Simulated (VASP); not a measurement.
Runs of VASP 6.6.1 on NCH5. The cell holds a molecule in a box, 7 atoms: a = 13.106 Å, b = 13.606 Å, c = 14.106 Å, α = 90.00°, β = 90.00°, γ = 90.00°. 

| level | gap on the mesh (eV) | largest force (eV/Å) |
| --- | --- | --- |
| PBE+D3(BJ) | 4.76 | 0.07 |
| PBE+D4 | 4.76 | 0.06 |
| revPBE+D3(BJ) | (a) | 0.20 |
| RPBE | 4.67 | 0.26 |

Alike in all rows: task single point; potentials or basis VASP PAW PBE potentials, release 64 (N, C, H); no spin polarisation; cell as given; k mesh 1 × 1 × 1; cutoff (eV) 520; smearing gaussian 0.005 eV.

**Question.** Fill in the values left out.

**Answer.** (a) 4.68.

Caveats: the PAW data sets were made with another functional, which shifts forces and pressure a little (at least some runs).

Timing: 4 timed runs behind this (inputs of 7 atoms) needed 4.2 to 7.5 min of wall time each, on one MPI rank of Intel Xeon (Emerald Rapids) or Intel Xeon 8481C. The hosts were shared, so the times are rough.
